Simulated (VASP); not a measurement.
# Cu7NiO4 (R-3m) in VASP: single point with PBEsol

Aim: the single point of Cu7NiO4 with PBEsol.

All numbers are computed with VASP 6.6.1; they aren't measurements. Logs are shortened: lines on timing, memory, paths and dates and some standing lists are left out, and cuts for length are marked.

## 1. The cell of the first run

The structure is trigonal, space group R-3m (No. 166). The conventional cell has a = 6.038 Å, b = 6.038 Å, c = 14.790 Å, α = 90.00°, β = 90.00°, γ = 120.00°. Within 2.5 Å of Ni (site symmetry -3m) lie 2 O at 1.90 Å. Cu (site symmetry -3m) has 2 O at 1.85 Å within 2.5 Å. Within 2.4 Å of Cu (site symmetry 2/m) lie 2 O at 1.83 Å. Cu (site symmetry 2/m) has 2 O at 1.85 Å within 2.5 Å. Within 2.4 Å of O (site symmetry 3m) lie 3 Cu at 1.83 Å and 1 Ni at 1.90 Å. O (site symmetry 3m) has 4 Cu at 1.85 Å within 2.5 Å.

## 2. Single point, PBEsol, collinear spin, ferromagnetic start

The input, INCAR:

```
  ALGO = Normal
  EDIFF = 1E-6
  ENCUT = 600
  GGA = PS
  GGA_COMPAT = F
  ISIF = 2
  ISMEAR = 0
  ISPIN = 2
  LASPH = T
  LCHARG = F
  LMAXMIX = 4
  LORBIT = 11
  LREAL = F
  LWAVE = F
  MAGMOM = 1.1 0 0 0 0 0 0 0 0 0 0 0
  NBANDS = 72
  NELM = 200
  NUPDOWN = 1.1
  PREC = Accurate
  SIGMA = 0.05
```

The input, KPOINTS:

```
k-points
0
Gamma
  4 4 4
```

The input, POSCAR:

```
Cu7NiO4
1.0
    0.0000000000      4.2696000000      4.2696000000
    4.2696000000      0.0000000000      4.2696000000
    4.2696000000      4.2696000000      0.0000000000
Ni Cu O
1 7 4
Direct
    0.1250000000      0.1250000000      0.1250000000
    0.6250000000      0.6250000000      0.6250000000
    0.1250000000      0.1250000000      0.6250000000
    0.6250000000      0.6250000000      0.1250000000
    0.6250000000      0.1250000000      0.1250000000
    0.1250000000      0.6250000000      0.6250000000
    0.1250000000      0.6250000000      0.1250000000
    0.6250000000      0.1250000000      0.6250000000
    0.9964415670      0.9964415670      0.9964415670
    0.4998075115      0.4998075115      0.4998075115
    0.2535584330      0.2535584330      0.2535584330
    0.7501924885      0.7501924885      0.7501924885
```

Potentials or basis: VASP PAW PBE potentials, release 64 (Ni, Cu, O).

Run with:

```
$ cat potpaw_PBE.64/Ni/POTCAR potpaw_PBE.64/Cu/POTCAR potpaw_PBE.64/O/POTCAR > POTCAR
$ mpirun -np 1 vasp_std > vasp.out
```

OUTCAR:

```text
EDIFF = 1E-6
   ENCUT = 600
   GGA = PS
   ISIF = 2
   ISMEAR = 0
   ISPIN = 2
   LASPH = T
   LORBIT = 11
   LREAL = F
   NELM = 200
   NUPDOWN = 1.1
   PREC = Accurate

 ion  position               nearest neighbor table
   1  0.125  0.125  0.125-   9 1.90  11 1.90
   2  0.625  0.625  0.625-  10 1.85  12 1.85
   3  0.125  0.125  0.625-   9 1.83  11 1.83
   4  0.625  0.625  0.125-  10 1.85  12 1.85
   5  0.625  0.125  0.125-   9 1.83  11 1.83
   6  0.125  0.625  0.625-  10 1.85  12 1.85
   7  0.125  0.625  0.125-   9 1.83  11 1.83
   8  0.625  0.125  0.625-  10 1.85  12 1.85
   9  0.996  0.996  0.996-   3 1.83   5 1.83   7 1.83   1 1.90
  10  0.500  0.500  0.500-   4 1.85   6 1.85   8 1.85   2 1.85
  11  0.254  0.254  0.254-   3 1.83   5 1.83   7 1.83   1 1.90
  12  0.750  0.750  0.750-   4 1.85   6 1.85   8 1.85   2 1.85

  LATTYP: Found a face centered cubic cell.
 ALAT       =     8.5392000000

  Lattice vectors:

 A1 = (   0.0000000000,   4.2696000000,   4.2696000000)
 A2 = (   4.2696000000,   0.0000000000,   4.2696000000)
 A3 = (   4.2696000000,   4.2696000000,   0.0000000000)

Analysis of symmetry for initial positions (statically):
=====================================================================
 Subroutine PRICEL returns:
 Original cell was already a primitive cell.

 Routine SETGRP: Setting up the symmetry group for a
 face centered cubic supercell.

 Subroutine GETGRP returns: Found 12 space group operations
 (whereof  6 operations were pure point group operations)
 out of a pool of 48 trial point group operations.

The static configuration has the point symmetry C_3v.
 The point group associated with its full space group is D_3d.

Analysis of symmetry for dynamics (positions and initial velocities):
=====================================================================
 Subroutine PRICEL returns:
 Original cell was already a primitive cell.

 Routine SETGRP: Setting up the symmetry group for a
 face centered cubic supercell.

 Subroutine GETGRP returns: Found 12 space group operations
 (whereof  6 operations were pure point group operations)
 out of a pool of 48 trial point group operations.

The dynamic configuration has the point symmetry C_3v.
 The point group associated with its full space group is D_3d.

Analysis of structural, dynamic, and magnetic symmetry:
=====================================================================
 Subroutine PRICEL returns:
 Original cell was already a primitive cell.

 Routine SETGRP: Setting up the symmetry group for a
 face centered cubic supercell.

 Subroutine GETGRP returns: Found 12 space group operations
 (whereof  6 operations were pure point group operations)
 out of a pool of 48 trial point group operations.

The overall configuration has the point symmetry C_3v.
 The point group associated with its full space group is D_3d.

 Subroutine INISYM returns: Found 12 space group operations
 (whereof  6 operations are pure point group operations),
 and found     1 'primitive' translations

----------------------------------------------------------------------------------------

                                     Primitive cell

  volume of cell :     155.6652

  direct lattice vectors                    reciprocal lattice vectors
     0.000000000  4.269600000  4.269600000    -0.117106989  0.117106989  0.117106989
     4.269600000  0.000000000  4.269600000     0.117106989 -0.117106989  0.117106989
     4.269600000  4.269600000  0.000000000     0.117106989  0.117106989 -0.117106989

  length of vectors
     6.038126226  6.038126226  6.038126226     0.202835255  0.202835255  0.202835255

  position of ions in fractional coordinates (direct lattice)
     0.125000000  0.125000000  0.125000000
     0.625000000  0.625000000  0.625000000
     0.125000000  0.125000000  0.625000000
     0.625000000  0.625000000  0.125000000
     0.625000000  0.125000000  0.125000000
     0.125000000  0.625000000  0.625000000
     0.125000000  0.625000000  0.125000000
     0.625000000  0.125000000  0.625000000
     0.996441567  0.996441567  0.996441567
     0.499807512  0.499807512  0.499807512
[... 73 lines left out ...]
   LSORBIT =      F    spin-orbit coupling
   LASPH  =      T    aspherical Exc in radial PAW
   ENCUT  =  600.0 eV  44.10 Ry    6.64 a.u.  12.06 12.06 12.06*2*pi/ulx,y,z
   NELM   =    200;   NELMIN=  2; NELMDL= -5     # of ELM steps
   EDIFF  = 0.1E-05   stopping-criterion for ELM
   LREAL  =      F    real-space projection
   EDIFFG = 0.1E-04   stopping-criterion for IOM
   NSW    =      0    number of steps for IOM
   IBRION =     -1    ionic relax: 0-MD 1-quasi-New 2-CG
   NFREE  =      0    steps in history (QN), initial steepest desc. (CG)
   ISIF   =      2    stress and relaxation
   ISYM   =      2    0-nonsym 1-usesym 2-fastsym
   POTIM  = 0.5000    time-step for ionic-motion
   TEBEG  =    0.0;   TEEND  =   0.0 temperature during run
   PSTRESS=    0.0 pullay stress
   NELECT =     111.0000    total number of electrons
   NUPDOWN=       1.1000    fix difference up-down
   EMIN   =  10.00;   EMAX   =-10.00  energy-range for DOS
   EFERMI =   0.00;   METHOD = LEGACY
   ISMEAR =     0;   SIGMA  =   0.05  broadening in eV -4-tet -1-fermi 0-gaus
   EFERMI_NEDOS =   21; number of points for ismear=-14 and -15
   IALGO  =     38    algorithm
   IMIX   =      4    mixing-type and parameters
     AMIX     =   0.40;   BMIX     =  1.00
     AMIX_MAG =   1.60;   BMIX_MAG =  1.00
  volume/ion in A,a.u.               =      12.97        87.54
  Fermi-wavevector in a.u.,A,eV,Ry     =   1.462577  2.763869 29.104637  2.139130
  Thomas-Fermi vector in A             =   2.578774
   LORBIT       =     11    0 simple, 1 ext, 2 COOP (PROOUT), +10 PAW based schemes
   GGA     = PS    functional components
   LHFCALC =     F    Hartree Fock is set to
   AEXX    =    0.0000 exact exchange contribution
   IVDW    =     0    specifies the selected vdW correction
   LEPSILON=     F    determine dielectric tensor
   LRPA    =     F    only Hartree local field effects (RPA)
 spin polarized calculation
 Gauss-broadening in eV      SIGMA  =   0.05
  energy-cutoff  :      600.00
  volume of cell :      155.67
 maximum number of plane-waves:      5218
   NGX = 25   NGY = 25   NGZ = 25

 number of electron     111.0000100 magnetization       1.1000001

 Free energy of the ion-electron system (eV)
  ---------------------------------------------------
  ext. energy  EPLUGINS =         0.00000000
  ---------------------------------------------------
  free energy    TOTEN  =       -61.07634080 eV

  energy without entropy =      -61.06852751  energy(sigma->0) =      -61.07243416

 E-fermi :   4.7514     XC(G=0): -11.2549

 val. band max:        5.1272810842   @ k =   0.0000   0.0000   0.0000
 cond. band min:       4.7674994161   @ k =   0.5000   0.5000   0.5000
 fundamental gap:     -0.3597816681
 Fermi energy:         5.4759642912

 spin component 1

 k-point     1 :       0.0000    0.0000    0.0000
  band No.  band energies     occupation
      1     -15.4851      1.00000
      2     -15.2904      1.00000
      3     -14.8277      1.00000
      4     -14.7088      1.00000
      5      -2.7243      1.00000
      6      -2.7243      1.00000
[... 899 lines left out ...]
     66      11.6817      0.00000
     67      11.7672      0.00000
 Fermi energy:         4.7514086768

 spin component 2

 k-point     1 :       0.0000    0.0000    0.0000
  band No.  band energies     occupation
      1     -15.4425      1.00000
      2     -15.2534      1.00000
      3     -14.7792      1.00000
      4     -14.6769      1.00000
      5      -2.6844      1.00000
      6      -2.6844      1.00000
[... 899 lines left out ...]
     66      11.6953      0.00000
     67      11.7799      0.00000
 [bands above 67 left out]

------------------------ aborting loop because EDIFF is reached ----------------------------------------

  FORCE on cell =-STRESS in cart. coord.  units (eV):
  Direction    XX          YY          ZZ          XY          YZ          ZX
  --------------------------------------------------------------------------------------
  -------------------------------------------------------------------------------------
  Total       -4.2415968     -4.2415968     -4.2415968     -0.8912477     -0.8912477     -0.8912477
  in kB      -43.6564484    -43.6564484    -43.6564484     -9.1731273     -9.1731273     -9.1731273
  external PRESSURE =     -43.6564484 kB  Pullay stress =       0.0000000 kB

 VOLUME and BASIS-vectors are now :
 -----------------------------------------------------------------------------
  energy-cutoff  :      600.00
  volume of cell :      155.67
      direct lattice vectors                 reciprocal lattice vectors
     0.000000000  4.269600000  4.269600000    -0.117106989  0.117106989  0.117106989
     4.269600000  0.000000000  4.269600000     0.117106989 -0.117106989  0.117106989
     4.269600000  4.269600000  0.000000000     0.117106989  0.117106989 -0.117106989

 POSITION                                       TOTAL-FORCE (eV/Angst)
 -----------------------------------------------------------------------------------
      1.06740      1.06740      1.06740         0.000000      0.000000      0.000000
      5.33700      5.33700      5.33700         0.000000      0.000000      0.000000
      3.20220      3.20220      1.06740         0.000000      0.000000      0.000000
      3.20220      3.20220      5.33700         0.000000      0.000000      0.000000
      1.06740      3.20220      3.20220         0.000000      0.000000      0.000000
      5.33700      3.20220      3.20220         0.000000      0.000000      0.000000
      3.20220      1.06740      3.20220         0.000000      0.000000      0.000000
      3.20220      5.33700      3.20220         0.000000      0.000000      0.000000
      8.50881      8.50881      8.50881         0.441963      0.441963      0.441963
      4.26796      4.26796      4.26796         0.060894      0.060894      0.060894
      2.16519      2.16519      2.16519        -0.441963     -0.441963     -0.441963
      6.40604      6.40604      6.40604        -0.060894     -0.060894     -0.060894
 -----------------------------------------------------------------------------------
    total drift:                                0.000000      0.000000      0.000000

  FREE ENERGIE OF THE ION-ELECTRON SYSTEM (eV)
  ---------------------------------------------------
  free  energy   TOTEN  =       -61.0763408047 eV

  energy  without entropy=      -61.0685275124  energy(sigma->0) =      -61.07243416

 total charge

# of ion       s       p       d       tot
------------------------------------------
    1        0.373   0.323   8.409   9.105
    2        0.422   0.323   9.222   9.967
    3        0.435   0.344   9.211   9.990
    4        0.421   0.333   9.205   9.959
    5        0.435   0.344   9.211   9.990
    6        0.421   0.333   9.205   9.959
    7        0.435   0.344   9.211   9.990
    8        0.421   0.333   9.205   9.959
    9        1.536   3.462   0.000   4.998
   10        1.538   3.459   0.000   4.997
   11        1.536   3.462   0.000   4.998
   12        1.538   3.459   0.000   4.997
--------------------------------------------------
tot          9.512  16.519  72.879  98.909

 magnetization (x)

# of ion       s       p       d       tot
------------------------------------------
    1        0.044   0.001   0.611   0.656
    2        0.003   0.000   0.018   0.021
    3        0.002  -0.001   0.030   0.031
    4        0.002  -0.003   0.085   0.083
    5        0.002  -0.001   0.030   0.031
    6        0.002  -0.003   0.085   0.083
    7        0.002  -0.001   0.030   0.031
    8        0.002  -0.003   0.085   0.083
    9        0.001   0.013   0.000   0.014
   10        0.002   0.027   0.000   0.029
   11        0.001   0.013   0.000   0.014
   12        0.002   0.027   0.000   0.029
--------------------------------------------------
tot          0.064   0.069   0.973   1.105
```

Wall time 19 min (1 thread of Intel Xeon 8259CL, shared host); peak memory 0.56 GiB.

What came out:

```yaml
Free_energy: -61.0763 eV
Pressure: -4.4 GPa
Largest_force: 0.766 eV/Å
Net_moment: 1.10 μB per cell
Site_moments: Ni +0.66; Cu +0.02, +0.03, +0.08 (each value once); O +0.01, +0.03 (each value once) μB
Valence_electrons_inside_the_program's_atomic_spheres: Ni 9.11; Cu 9.97, 9.99, 9.96 (each value once); O 5.00
```

Forces in eV/Å, atoms in the order of the input:
```
Ni   0.000  0.000  0.000
Cu   0.000  0.000  0.000
Cu   0.000  0.000  0.000
Cu   0.000  0.000  0.000
Cu   0.000  0.000  0.000
Cu   0.000  0.000  0.000
Cu   0.000  0.000  0.000
Cu   0.000  0.000  0.000
O    0.442  0.442  0.442
O    0.061  0.061  0.061
O   -0.442 -0.442 -0.442
O   -0.061 -0.061 -0.061
```

Stress tensor (GPa, compression positive):
```
-4.37 -0.92 -0.92
-0.92 -4.37 -0.92
-0.92 -0.92 -4.37
```

Caveat: the cell stands under tension; the PAW data sets were made with another functional, which shifts forces and pressure a little; the total moment is fixed, so each spin has its own Fermi level and the state may be an excited one.
